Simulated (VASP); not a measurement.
# AcS (Fm-3m) in VASP: a series of runs

AcS is run at these levels: PBE; tasks: single point.

All numbers are computed with VASP 6.6.1; they aren't measurements. Logs are shortened: lines on timing, memory, paths and dates and some standing lists are left out, and cuts for length are marked.

## (1) The cell of the first run

The structure is cubic, space group Fm-3m (No. 225). The conventional cell has a = 6.091 Å, b = 6.091 Å, c = 6.091 Å, α = 90.00°, β = 90.00°, γ = 90.00°. Ac (site symmetry m-3m) has 6 S at 3.05 Å within 4.0 Å. S (site symmetry m-3m) has 6 Ac at 3.05 Å within 4.0 Å.

## (2) Single point, PBE

Contents of POSCAR:

```
AcS
1.0
    0.0000000000      3.0454750746      3.0454750746
    3.0454750746      0.0000000000      3.0454750746
    3.0454750746      3.0454750746      0.0000000000
Ac S
1 1
Direct
    0.5000000000      0.5000000000      0.5000000000
    0.0000000000      0.0000000000      0.0000000000
```

Contents of INCAR.step1:

```
SYSTEM = AcS
ALGO = Normal
EDIFF = 1E-6
ENCUT = 520
GGA = PE
ISIF = 2
ISMEAR = 0
LASPH = .True.
LCHARG = .True.
LMAXMIX = 6
LREAL = .False.
LWAVE = .False.
NBANDS = 16
NELM = 100
PREC = Accurate
SIGMA = 0.05
```

Contents of KPOINTS.step1:

```
k-points
0
Gamma
  10 10 10
  0 0 0
```

Contents of INCAR.step2:

```
SYSTEM = AcS
ALGO = Normal
EDIFF = 1E-6
ENCUT = 520
GGA = PE
ICHARG = 11
ISIF = 2
ISMEAR = -5
LASPH = .True.
LCHARG = .False.
LMAXMIX = 6
LORBIT = 10
LREAL = .False.
LWAVE = .False.
NBANDS = 16
NEDOS = 1001
NELM = 100
PREC = Accurate
SIGMA = 0.05
```

Contents of KPOINTS.step2:

```
k-points
0
Gamma
  15 15 15
  0 0 0
```

Potentials or basis: VASP PAW PBE potentials, release 64 (Ac, S).

Started as:

```sh
cat potpaw_PBE.64/Ac/POTCAR potpaw_PBE.64/S/POTCAR > POTCAR
cp INCAR.step1 INCAR
cp KPOINTS.step1 KPOINTS
mpirun -np 1 vasp_std > vasp.out
cp INCAR.step2 INCAR
cp KPOINTS.step2 KPOINTS
mpirun -np 1 vasp_std > vasp.out
```

OUTCAR:

```text
SYSTEM = AcS
   EDIFF = 1E-6
   ENCUT = 520
   GGA = PE
   ICHARG = 11
   ISIF = 2
   ISMEAR = -5
   LASPH = .True.
   LORBIT = 10
   LREAL = .False.
   NELM = 100
   PREC = Accurate

 ion  position               nearest neighbor table
   1  0.500  0.500  0.500-   2 3.05   2 3.05   2 3.05   2 3.05   2 3.05   2 3.05
   2  0.000  0.000  0.000-   1 3.05   1 3.05   1 3.05   1 3.05   1 3.05   1 3.05

  LATTYP: Found a face centered cubic cell.
 ALAT       =     6.0909501492

  Lattice vectors:

 A1 = (   0.0000000000,   3.0454750746,   3.0454750746)
 A2 = (   3.0454750746,   0.0000000000,   3.0454750746)
 A3 = (   3.0454750746,   3.0454750746,   0.0000000000)

Analysis of symmetry for initial positions (statically):
=====================================================================
 Subroutine PRICEL returns:
 Original cell was already a primitive cell.

 Routine SETGRP: Setting up the symmetry group for a
 face centered cubic supercell.

 Subroutine GETGRP returns: Found 48 space group operations
 (whereof 48 operations were pure point group operations)
 out of a pool of 48 trial point group operations.

The static configuration has the point symmetry O_h .

Analysis of symmetry for dynamics (positions and initial velocities):
=====================================================================
 Subroutine PRICEL returns:
 Original cell was already a primitive cell.

 Routine SETGRP: Setting up the symmetry group for a
 face centered cubic supercell.

 Subroutine GETGRP returns: Found 48 space group operations
 (whereof 48 operations were pure point group operations)
 out of a pool of 48 trial point group operations.

The dynamic configuration has the point symmetry O_h .

 Subroutine INISYM returns: Found 48 space group operations
 (whereof 48 operations are pure point group operations),
 and found     1 'primitive' translations

----------------------------------------------------------------------------------------

                                     Primitive cell

  volume of cell :      56.4931

  direct lattice vectors                    reciprocal lattice vectors
     0.000000000  3.045475075  3.045475075    -0.164177998  0.164177998  0.164177998
     3.045475075  0.000000000  3.045475075     0.164177998 -0.164177998  0.164177998
     3.045475075  3.045475075  0.000000000     0.164177998  0.164177998 -0.164177998

  length of vectors
     4.306952154  4.306952154  4.306952154     0.284364634  0.284364634  0.284364634

  position of ions in fractional coordinates (direct lattice)
     0.500000000  0.500000000  0.500000000
     0.000000000  0.000000000  0.000000000

  ion indices of the primitive-cell ions
   primitive index   ion index
                 1           1
                 2           2

----------------------------------------------------------------------------------------

 KPOINTS: k-points

Automatic generation of k-mesh.
 Grid dimensions read from file:
 generate k-points for:   15   15   15

 Generating k-lattice:

  Cartesian coordinates                     Fractional coordinates (reciprocal lattice)
    -0.010945200  0.010945200  0.010945200     0.066666667  0.000000000  0.000000000
     0.010945200 -0.010945200  0.010945200     0.000000000  0.066666667  0.000000000
     0.010945200  0.010945200 -0.010945200     0.000000000  0.000000000  0.066666667

  Length of vectors
     0.018957642  0.018957642  0.018957642

  Shift w.r.t. Gamma in fractional coordinates (k-lattice)
     0.000000000  0.000000000  0.000000000

 TETIRR: Found    484 inequivalent tetrahedra from    20250

 Subroutine IBZKPT returns following result:
 ===========================================

 Found    120 irreducible k-points:

 Following reciprocal coordinates:
            Coordinates               Weight
  0.000000  0.000000  0.000000      1.000000
  0.066667  0.000000  0.000000      8.000000
  0.133333  0.000000  0.000000      8.000000
  0.200000  0.000000  0.000000      8.000000
  0.266667  0.000000  0.000000      8.000000
  0.333333  0.000000  0.000000      8.000000
[... 16 lines left out ...]
  0.133333  0.133333  0.000000      6.000000
  0.200000  0.133333  0.000000     24.000000
 [... further k-points ...]
   k-points           NKPTS =    120   k-points in BZ     NKDIM =    120   number of bands    NBANDS=     16
   number of dos      NEDOS =   1001   number of ions     NIONS =      2
   total plane-waves  NPLWV =  32768
   dimension x,y,z NGX =    32 NGY =   32 NGZ =   32
   dimension x,y,z NGXF=    64 NGYF=   64 NGZF=   64
   ions per type =               1   1
   NGX,Y,Z   is equivalent  to a cutoff of  12.35, 12.35, 12.35 a.u.
   NGXF,Y,Z  is equivalent  to a cutoff of  24.70, 24.70, 24.70 a.u.
 SYSTEM =  AcS
   PREC   = accura    normal or accurate (medium, high low for compatibility)
   ISTART =      0    job   : 0-new  1-cont  2-samecut
   ICHARG =     11    charge: 1-file 2-atom 10-const
   ISPIN  =      1    spin polarized calculation?
   LNONCOLLINEAR =      F non collinear calculations
   LSORBIT =      F    spin-orbit coupling
   LASPH  =      T    aspherical Exc in radial PAW
   ENCUT  =  520.0 eV  38.22 Ry    6.18 a.u.   8.01  8.01  8.01*2*pi/ulx,y,z
   NELM   =    100;   NELMIN=  2; NELMDL=  0     # of ELM steps
   EDIFF  = 0.1E-05   stopping-criterion for ELM
   LREAL  =      F    real-space projection
   EDIFFG = 0.1E-04   stopping-criterion for IOM
   NSW    =      0    number of steps for IOM
   IBRION =     -1    ionic relax: 0-MD 1-quasi-New 2-CG
   NFREE  =      0    steps in history (QN), initial steepest desc. (CG)
   ISIF   =      2    stress and relaxation
   ISYM   =      2    0-nonsym 1-usesym 2-fastsym
   POTIM  = 0.5000    time-step for ionic-motion
   TEBEG  =    0.0;   TEEND  =   0.0 temperature during run
   PSTRESS=    0.0 pullay stress
   NELECT =      17.0000    total number of electrons
   NUPDOWN=      -1.0000    fix difference up-down
   EMIN   =  10.00;   EMAX   =-10.00  energy-range for DOS
   EFERMI =   0.00;   METHOD = LEGACY
   ISMEAR =    -5;   SIGMA  =   0.05  broadening in eV -4-tet -1-fermi 0-gaus
   EFERMI_NEDOS =   21; number of points for ismear=-14 and -15
   IALGO  =     38    algorithm
   IMIX   =      4    mixing-type and parameters
     AMIX     =   0.40;   BMIX     =  1.00
     AMIX_MAG =   1.60;   BMIX_MAG =  1.00
  volume/ion in A,a.u.               =      28.25       190.62
  Fermi-wavevector in a.u.,A,eV,Ry     =   1.097049  2.073122 16.374841  1.203517
  Thomas-Fermi vector in A             =   2.233402
   LORBIT       =     10    0 simple, 1 ext, 2 COOP (PROOUT), +10 PAW based schemes
   GGA     = PE    functional components
   LHFCALC =     F    Hartree Fock is set to
   AEXX    =    0.0000 exact exchange contribution
   IVDW    =     0    specifies the selected vdW correction
   LEPSILON=     F    determine dielectric tensor
   LRPA    =     F    only Hartree local field effects (RPA)
 non-spin polarized calculation
 Fermi weights with tetrahedron method with Bloechl corrections
  energy-cutoff  :      520.00
  volume of cell :       56.49
 maximum number of plane-waves:      1542

 number of electron      17.0000002 magnetization

 Free energy of the ion-electron system (eV)
  ---------------------------------------------------
  ext. energy  EPLUGINS =         0.00000000
  ---------------------------------------------------
  free energy    TOTEN  =       -12.20052841 eV

  energy without entropy =      -12.20052841  energy(sigma->0) =      -12.20052841

 E-fermi :   7.7980     XC(G=0):  -9.9903

 val. band max:        7.7530931641   @ k =   0.3333   0.1333   0.0667
 cond. band min:       7.7987693158   @ k =  -0.4000   0.3333   0.1333
 fundamental gap:      0.0456761517
 Fermi energy:         7.7979753138

 k-point     1 :       0.0000    0.0000    0.0000
  band No.  band energies     occupation
      1     -27.9988      2.00000
      2      -7.5663      2.00000
      3      -7.5663      2.00000
      4      -7.5663      2.00000
      5      -6.3168      2.00000
      6       4.2010      2.00000
[... 8 lines left out ...]
     15      10.4338      0.00000
     16      13.2798      0.00000

 k-point     2 :       0.0667    0.0000    0.0000
  band No.  band energies     occupation
      1     -27.9970      2.00000
      2      -7.7035      2.00000
      3      -7.5691      2.00000
      4      -7.5691      2.00000
      5      -6.1697      2.00000
      6       4.0290      2.00000
[... 8 lines left out ...]
     15      10.6121      0.00000
     16      13.2674      0.00000

 k-point     3 :       0.1333    0.0000    0.0000
  band No.  band energies     occupation
      1     -27.9921      2.00000
      2      -7.9946      2.00000
      3      -7.5770      2.00000
      4      -7.5770      2.00000
      5      -5.8498      2.00000
      6       3.6158      2.00000
[... 8 lines left out ...]
     15      11.0593      0.00000
     16      13.2175      0.00000

 k-point     4 :       0.2000    0.0000    0.0000
  band No.  band energies     occupation
      1     -27.9847      2.00000
      2      -8.3095      2.00000
      3      -7.5884      2.00000
      4      -7.5884      2.00000
      5      -5.4911      2.00000
      6       3.1216      2.00000
[... 8 lines left out ...]
     15      11.6127      0.00000
     16      13.1012      0.00000
[... 324 lines left out ...]
 k-point    22 :      -0.0667    0.0667    0.0000
  band No.  band energies     occupation
      1     -27.9942      2.00000
      2      -7.8683      2.00000
      3      -7.5946      2.00000
      4      -7.5643      2.00000
      5      -5.9792      2.00000
      6       3.7295      2.00000
[... 8 lines left out ...]
     15      10.8688      0.00000
     16      13.2250      0.00000

 k-point    23 :       0.1333    0.1333    0.0000
  band No.  band energies     occupation
      1     -27.9898      2.00000
      2      -8.0046      2.00000
      3      -7.6194      2.00000
      4      -7.6194      2.00000
      5      -5.7836      2.00000
      6       3.2025      2.00000
[... 8 lines left out ...]
     15      11.1715      0.00000
     16      13.1622      0.00000

 k-point    24 :       0.2000    0.1333    0.0000
  band No.  band energies     occupation
      1     -27.9844      2.00000
      2      -8.1910      2.00000
      3      -7.6440      2.00000
      4      -7.6339      2.00000
      5      -5.5835      2.00000
      6       2.9179      2.00000
[... 8 lines left out ...]
     15      11.5348      0.00000
     16      13.0668      0.00000

 [... further k-points ...]

------------------------ aborting loop because EDIFF is reached ----------------------------------------

  FORCE on cell =-STRESS in cart. coord.  units (eV):
  Direction    XX          YY          ZZ          XY          YZ          ZX
  --------------------------------------------------------------------------------------
  -------------------------------------------------------------------------------------
  Total       -0.0372719     -0.0372719     -0.0372719     -0.0000000     -0.0000000      0.0000000
  in kB       -1.0570530     -1.0570530     -1.0570530     -0.0000000     -0.0000000      0.0000000
  external PRESSURE =      -1.0570530 kB  Pullay stress =       0.0000000 kB

 VOLUME and BASIS-vectors are now :
 -----------------------------------------------------------------------------
  energy-cutoff  :      520.00
  volume of cell :       56.49
      direct lattice vectors                 reciprocal lattice vectors
     0.000000000  3.045475075  3.045475075    -0.164177998  0.164177998  0.164177998
     3.045475075  0.000000000  3.045475075     0.164177998 -0.164177998  0.164177998
     3.045475075  3.045475075  0.000000000     0.164177998  0.164177998 -0.164177998

 POSITION                                       TOTAL-FORCE (eV/Angst)
 -----------------------------------------------------------------------------------
      3.04548      3.04548      3.04548        -0.000000      0.000000     -0.000000
      0.00000      0.00000      0.00000         0.000000     -0.000000      0.000000
 -----------------------------------------------------------------------------------
    total drift:                                0.000000     -0.000000     -0.000000

  FREE ENERGIE OF THE ION-ELECTRON SYSTEM (eV)
  ---------------------------------------------------
  free  energy   TOTEN  =       -12.2005284099 eV

  energy  without entropy=      -12.2005284099  energy(sigma->0) =      -12.20052841

 total charge

# of ion       s       p       d       f       tot
--------------------------------------------------
    1        2.042   5.559   0.600   0.112   8.313
    2        1.320   2.425   0.000   0.000   3.746
--------------------------------------------------
tot          3.362   7.985   0.600   0.112  12.059
```

It took 2.7 min on 1 thread of AMD EPYC 7R43 (Zen 3), shared host; peak memory 0.23 GiB.

Results:

| Property | Result |
| --- | --- |
| Valence electrons inside the program's atomic spheres | Ac 8.31; S 3.75 |

Caveat: spin-orbit coupling is left out, which moves the levels of the heavy elements; an odd number of electrons without spin polarisation forces a metal; a magnetic or distorted state may lie lower.

## (3) Single point, PBE

Contents of POSCAR:

```
AcS
1.0
    0.0000000000      3.0454083439      3.0454083439
    3.0454083439      0.0000000000      3.0454083439
    3.0454083439      3.0454083439      0.0000000000
Ac S
1 1
Direct
    0.5000000000      0.5000000000      0.5000000000
    0.0000000000      0.0000000000      0.0000000000
```

INCAR.step1 is that of step 2.

KPOINTS.step1 is that of step 2.

INCAR.step2 is that of step 2.

KPOINTS.step2 is that of step 2.

Potentials or basis: VASP PAW PBE potentials, release 64 (Ac, S).

Started as:

```sh
cat potpaw_PBE.64/Ac/POTCAR potpaw_PBE.64/S/POTCAR > POTCAR
cp INCAR.step1 INCAR
cp KPOINTS.step1 KPOINTS
mpirun -np 1 vasp_std > vasp.out
cp INCAR.step2 INCAR
cp KPOINTS.step2 KPOINTS
mpirun -np 1 vasp_std > vasp.out
```

It took 38 s on 1 thread of Intel Xeon 6975P-C (Granite Rapids), shared host; peak memory 0.27 GiB.

It converged, with:

- Valence electrons inside the program's atomic spheres: Ac 8.31; S 3.75

Levels at points of the mesh, in eV from the Fermi level:
```csv
k point,band 5,band 6,band 7,band 8,band 9,band 10,band 11,band 12
"(0.00, 0.00, 0.00)",-14.11,-3.60,-3.60,-3.60,0.05,0.25,0.25,0.25
```

Caveat: spin-orbit coupling is left out, which moves the levels of the heavy elements; an odd number of electrons without spin polarisation forces a metal; a magnetic or distorted state may lie lower.
